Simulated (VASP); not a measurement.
# C (C2/m) in VASP: a series of runs

The runs below take C through single point, with PBE+D3(BJ).

Everything below comes from runs of VASP 6.6.1. Logs are shortened: lines on timing, memory, paths and dates and some standing lists are left out, and cuts for length are marked.

### Step 1. The cell of the first run

Symmetry: C2/m, No. 12, monoclinic system. The conventional cell has a = 4.269 Å, b = 2.465 Å, c = 3.650 Å, α = 90.00°, β = 112.95°, γ = 90.00°. C (site symmetry m) has 3 C at 1.30 to 1.49 Å within 1.7 Å.

### Step 2. Single point, PBE+D3(BJ) (atoms displaced along a vibrational mode)

File INCAR:

```
SYSTEM = C
PREC = Accurate
ENCUT = 520
EDIFF = 1E-6
ISMEAR = 0
SIGMA = 0.05
LREAL = .FALSE.
LASPH = .TRUE.
NELM = 60
ALGO = Normal
ISIF = 2
LWAVE = .FALSE.
LCHARG = .FALSE.
GGA = PE
IVDW = 12
NBANDS = 11
```

File KPOINTS:

```
regular mesh
0
G
  15 15 15
  0 0 0
```

File POSCAR:

```
C
1.0
    1.2324984681      0.7115833223      3.3613878357
   -1.2324984681      0.7115833223      3.3613878357
    0.0000000000     -1.4231666447      3.3613878357
C
2
Direct
    0.1525424171      0.1525424171      0.1947019212
    0.8474575829      0.8474575829      0.8052980788
```

Potentials or basis: VASP PAW PBE potentials, release 64 (C).

On the command line:

```bash
$ cat potpaw_PBE.64/C/POTCAR > POTCAR
$ mpirun -np 1 vasp_std > vasp.out
```

OUTCAR:

```text
SYSTEM = C
   PREC = Accurate
   ENCUT = 520
   EDIFF = 1E-6
   ISMEAR = 0
   LREAL = .FALSE.
   LASPH = .TRUE.
   NELM = 60
   ISIF = 2
   GGA = PE
   IVDW = 12
 IVDW          = 12

 ion  position               nearest neighbor table
   1  0.153  0.153  0.195-   2 1.30   2 1.49   2 1.49
   2  0.847  0.847  0.805-   1 1.30   1 1.49   1 1.49

  LATTYP: Found a trigonal (rhomboedric) cell.
 ALAT       =     3.6502508791
 COS(alpha) =     0.7719881893

  Lattice vectors:

 A1 = (   1.2324984681,   0.7115833223,   3.3613878357)
 A2 = (  -1.2324984681,   0.7115833223,   3.3613878357)
 A3 = (   0.0000000000,  -1.4231666447,   3.3613878357)

Analysis of symmetry for initial positions (statically):
=====================================================================
 Subroutine PRICEL returns:
 Original cell was already a primitive cell.

 Routine SETGRP: Setting up the symmetry group for a
 trigonal (rhombohedral) supercell.

 Subroutine GETGRP returns: Found  4 space group operations
 (whereof  4 operations were pure point group operations)
 out of a pool of 12 trial point group operations.

The static configuration has the point symmetry C_2h.

Analysis of symmetry for dynamics (positions and initial velocities):
=====================================================================
 Subroutine PRICEL returns:
 Original cell was already a primitive cell.

 Routine SETGRP: Setting up the symmetry group for a
 trigonal (rhombohedral) supercell.

 Subroutine GETGRP returns: Found  4 space group operations
 (whereof  4 operations were pure point group operations)
 out of a pool of 12 trial point group operations.

The dynamic configuration has the point symmetry C_2h.

 Subroutine INISYM returns: Found  4 space group operations
 (whereof  4 operations are pure point group operations),
 and found     1 'primitive' translations

----------------------------------------------------------------------------------------

                                     Primitive cell

  volume of cell :      17.6881

  direct lattice vectors                    reciprocal lattice vectors
     1.232498468  0.711583322  3.361387836     0.405680017  0.234219467  0.099165389
    -1.232498468  0.711583322  3.361387836    -0.405680017  0.234219467  0.099165389
     0.000000000 -1.423166645  3.361387836     0.000000000 -0.468438935  0.099165389

  length of vectors
     3.650250879  3.650250879  3.650250879     0.478820227  0.478820227  0.478820227

  position of ions in fractional coordinates (direct lattice)
     0.152542417  0.152542417  0.194701921
     0.847457583  0.847457583  0.805298079

  ion indices of the primitive-cell ions
   primitive index   ion index
                 1           1
                 2           2

----------------------------------------------------------------------------------------

 KPOINTS: regular mesh

Automatic generation of k-mesh.
 Grid dimensions read from file:
 generate k-points for:   15   15   15

 Generating k-lattice:

  Cartesian coordinates                     Fractional coordinates (reciprocal lattice)
     0.027045334  0.015614631  0.006611026     0.066666667  0.000000000  0.000000000
    -0.027045334  0.015614631  0.006611026     0.000000000  0.066666667  0.000000000
     0.000000000 -0.031229262  0.006611026     0.000000000  0.000000000  0.066666667

  Length of vectors
     0.031921348  0.031921348  0.031921348

  Shift w.r.t. Gamma in fractional coordinates (k-lattice)
     0.000000000  0.000000000  0.000000000

 Subroutine IBZKPT returns following result:
 ===========================================

 Found    904 irreducible k-points:

 Following reciprocal coordinates:
            Coordinates               Weight
  0.000000  0.000000  0.000000      1.000000
  0.066667 -0.000000  0.000000      4.000000
  0.000000  0.000000  0.066667      2.000000
  0.133333  0.000000  0.000000      4.000000
  0.000000  0.000000  0.133333      2.000000
  0.200000  0.000000 -0.000000      4.000000
[... 16 lines left out ...]
  0.066667  0.000000  0.200000      4.000000
  0.266667  0.066667  0.000000      4.000000
 [... further k-points ...]
   k-points           NKPTS =    904   k-points in BZ     NKDIM =    904   number of bands    NBANDS=     11
   number of dos      NEDOS =    301   number of ions     NIONS =      2
   total plane-waves  NPLWV =  21952
   dimension x,y,z NGX =    28 NGY =   28 NGZ =   28
   dimension x,y,z NGXF=    56 NGYF=   56 NGZF=   56
   ions per type =               2
   NGX,Y,Z   is equivalent  to a cutoff of  12.75, 12.75, 12.75 a.u.
   NGXF,Y,Z  is equivalent  to a cutoff of  25.50, 25.50, 25.50 a.u.
 SYSTEM =  C
   PREC   = accura    normal or accurate (medium, high low for compatibility)
   ISTART =      0    job   : 0-new  1-cont  2-samecut
   ICHARG =      2    charge: 1-file 2-atom 10-const
   ISPIN  =      1    spin polarized calculation?
   LNONCOLLINEAR =      F non collinear calculations
   LSORBIT =      F    spin-orbit coupling
   LASPH  =      T    aspherical Exc in radial PAW
   ENCUT  =  520.0 eV  38.22 Ry    6.18 a.u.   6.79  6.79  6.79*2*pi/ulx,y,z
   NELM   =     60;   NELMIN=  2; NELMDL= -5     # of ELM steps
   EDIFF  = 0.1E-05   stopping-criterion for ELM
   LREAL  =      F    real-space projection
   EDIFFG = 0.1E-04   stopping-criterion for IOM
   NSW    =      0    number of steps for IOM
   IBRION =     -1    ionic relax: 0-MD 1-quasi-New 2-CG
   NFREE  =      0    steps in history (QN), initial steepest desc. (CG)
   ISIF   =      2    stress and relaxation
   ISYM   =      2    0-nonsym 1-usesym 2-fastsym
   POTIM  = 0.5000    time-step for ionic-motion
   TEBEG  =    0.0;   TEEND  =   0.0 temperature during run
   PSTRESS=    0.0 pullay stress
   NELECT =       8.0000    total number of electrons
   NUPDOWN=      -1.0000    fix difference up-down
   EMIN   =  10.00;   EMAX   =-10.00  energy-range for DOS
   EFERMI =   0.00;   METHOD = LEGACY
   ISMEAR =     0;   SIGMA  =   0.05  broadening in eV -4-tet -1-fermi 0-gaus
   EFERMI_NEDOS =   21; number of points for ismear=-14 and -15
   IALGO  =     38    algorithm
   IMIX   =      4    mixing-type and parameters
     AMIX     =   0.40;   BMIX     =  1.00
     AMIX_MAG =   1.60;   BMIX_MAG =  1.00
  volume/ion in A,a.u.               =       8.84        59.68
  Fermi-wavevector in a.u.,A,eV,Ry     =   1.256640  2.374705 21.485554  1.579144
  Thomas-Fermi vector in A             =   2.390338
   LORBIT       =      0    0 simple, 1 ext, 2 COOP (PROOUT), +10 PAW based schemes
   GGA     = PE    functional components
   LHFCALC =     F    Hartree Fock is set to
   AEXX    =    0.0000 exact exchange contribution
   IVDW    =    12    specifies the selected vdW correction
   LEPSILON=     F    determine dielectric tensor
   LRPA    =     F    only Hartree local field effects (RPA)
 non-spin polarized calculation
 Gauss-broadening in eV      SIGMA  =   0.05
  energy-cutoff  :      520.00
  volume of cell :       17.69
 maximum number of plane-waves:       490
   NGX = 13   NGY = 13   NGZ = 13

 number of electron       8.0000000 magnetization

 Free energy of the ion-electron system (eV)
  ---------------------------------------------------
  ext. energy  EPLUGINS =         0.00000000
  ---------------------------------------------------
  free energy    TOTEN  =       -17.99800638 eV

  energy without entropy =      -17.99800558  energy(sigma->0) =      -17.99800598

 E-fermi :   4.5029     XC(G=0): -10.2956

 val. band max:        4.3980244302   @ k =   0.1333  -0.0667  -0.4667
 cond. band min:       4.6000127018   @ k =  -0.4000   0.4000   0.0000
 fundamental gap:      0.2019882716
 Fermi energy:         4.5028794570

 k-point     1 :       0.0000    0.0000    0.0000
  band No.  band energies     occupation
      1     -15.0164      2.00000
      2      -1.9559      2.00000
      3      -0.0086      2.00000
      4       3.5159      2.00000
      5       8.9411      0.00000
      6      10.7193      0.00000
      7      14.9855      0.00000
      8      16.1449      0.00000
      9      17.7166      0.00000
     10      27.2799      0.00000
     11      29.6453      0.00000

 k-point     2 :       0.0667   -0.0000    0.0000
  band No.  band energies     occupation
      1     -14.9092      2.00000
      2      -1.8509      2.00000
      3      -0.2242      2.00000
      4       3.0374      2.00000
      5       9.0827      0.00000
      6      10.9148      0.00000
      7      15.4453      0.00000
      8      15.7983      0.00000
      9      17.8193      0.00000
     10      27.6205      0.00000
     11      28.7748      0.00000

 k-point     3 :       0.0000    0.0000    0.0667
  band No.  band energies     occupation
      1     -14.9115      2.00000
      2      -1.8424      2.00000
      3      -0.3239      2.00000
      4       3.1318      2.00000
      5       9.0935      0.00000
      6      11.3335      0.00000
      7      14.8301      0.00000
      8      15.7045      0.00000
      9      17.9483      0.00000
     10      27.7031      0.00000
     11      29.6228      0.00000

 k-point     4 :       0.1333    0.0000    0.0000
  band No.  band energies     occupation
      1     -14.5888      2.00000
      2      -1.5384      2.00000
      3      -0.8410      2.00000
      4       1.8817      2.00000
      5       9.5172      0.00000
      6      11.3153      0.00000
      7      14.8234      0.00000
      8      16.6756      0.00000
      9      18.2036      0.00000
     10      26.8508      0.00000
     11      28.5314      0.00000

 k-point     5 :       0.0000    0.0000    0.1333
  band No.  band energies     occupation
      1     -14.5980      2.00000
      2      -1.5026      2.00000
      3      -1.1989      2.00000
      4       2.2622      2.00000
      5       9.5483      0.00000
      6      12.8852      0.00000
      7      14.3832      0.00000
      8      14.5803      0.00000
      9      18.5732      0.00000
     10      28.0760      0.00000
     11      28.8304      0.00000
[... 211 lines left out ...]
 k-point    21 :       0.2000    0.0667    0.0000
  band No.  band energies     occupation
      1     -14.2657      2.00000
      2      -1.6193      2.00000
      3      -1.2888      2.00000
      4       1.1571      2.00000
      5      10.1930      0.00000
      6      12.3523      0.00000
      7      13.7702      0.00000
      8      16.2450      0.00000
      9      19.2012      0.00000
     10      25.7112      0.00000
     11      28.8038      0.00000

 k-point    22 :      -0.2000    0.0000   -0.0667
  band No.  band energies     occupation
      1     -14.2545      2.00000
      2      -1.3540      2.00000
      3      -1.2514      2.00000
      4       0.8323      2.00000
      5      10.0807      0.00000
      6      11.3549      0.00000
      7      14.1175      0.00000
      8      18.0448      0.00000
      9      18.6895      0.00000
     10      24.8179      0.00000
     11      28.6237      0.00000

 k-point    23 :       0.0667    0.0000    0.2000
  band No.  band energies     occupation
      1     -14.2724      2.00000
      2      -1.8752      2.00000
      3      -1.2674      2.00000
      4       1.4645      2.00000
      5      10.2071      0.00000
      6      13.5341      0.00000
      7      13.6490      0.00000
      8      14.7514      0.00000
      9      19.1533      0.00000
     10      25.9291      0.00000
     11      29.3707      0.00000

 k-point    24 :       0.2667    0.0667    0.0000
  band No.  band energies     occupation
      1     -13.6329      2.00000
      2      -2.7160      2.00000
      3      -0.6972      2.00000
      4      -0.1160      2.00000
      5      11.0892      0.00000
      6      12.3431      0.00000
      7      12.4802      0.00000
      8      17.7989      0.00000
      9      20.4282      0.00000
     10      23.7411      0.00000
     11      27.7694      0.00000

 [... further k-points ...]

------------------------ aborting loop because EDIFF is reached ----------------------------------------

 Edisp (eV)   -0.31227

 E8    (eV) :    -0.0885

  FORCE on cell =-STRESS in cart. coord.  units (eV):
  Direction    XX          YY          ZZ          XY          YZ          ZX
  --------------------------------------------------------------------------------------
  -------------------------------------------------------------------------------------
  Total      -0.39366     2.99225     0.00126     0.00000    -0.01029     0.00000
  in kB     -35.65777   271.03573     0.11455     0.00000    -0.93181     0.00000
  external pressure =       78.50 kB  Pullay stress =        0.00 kB

 VOLUME and BASIS-vectors are now :
 -----------------------------------------------------------------------------
  energy-cutoff  :      520.00
  volume of cell :       17.69
      direct lattice vectors                 reciprocal lattice vectors
     1.232498468  0.711583322  3.361387836     0.405680017  0.234219467  0.099165389
    -1.232498468  0.711583322  3.361387836    -0.405680017  0.234219467  0.099165389
     0.000000000 -1.423166645  3.361387836     0.000000000 -0.468438935  0.099165389

 POSITION                                       TOTAL-FORCE (eV/Angst)
 -----------------------------------------------------------------------------------
      0.00000     -0.06000      1.67998         0.000000      7.426060      0.007544
      0.00000      0.06000      8.40419         0.000000     -7.426060     -0.007544
 -----------------------------------------------------------------------------------
    total drift:                               -0.000000      0.000000      0.000000

  FREE ENERGIE OF THE ION-ELECTRON SYSTEM (eV)
  ---------------------------------------------------
  free  energy   TOTEN  =       -18.3102809065 eV

  energy  without entropy=      -18.3102801083  energy(sigma->0) =      -18.31028051
```

It took 92 s on 1 thread of Intel Xeon 6975P-C (Granite Rapids), shared host; peak memory 0.27 GiB.

Results:

```yaml
Free_energy: -18.3103 eV
Pressure: 7.8 GPa
Largest_force: 7.426 eV/Å
Dispersion_energy_per_atom: -0.156 eV
```

Forces on the atoms (eV/Å):
```
C    0.000  7.426  0.008
C    0.000 -7.426 -0.008
```

Caveat: the cell differs from its parent crystal (atoms displaced along a vibrational mode); the stress differs along the axes, from -4 to 27 GPa; forces of over 1 eV/Å act on the atoms, so gaps and moduli don't describe the material at rest.

(Part 1 of 2 ends here.)
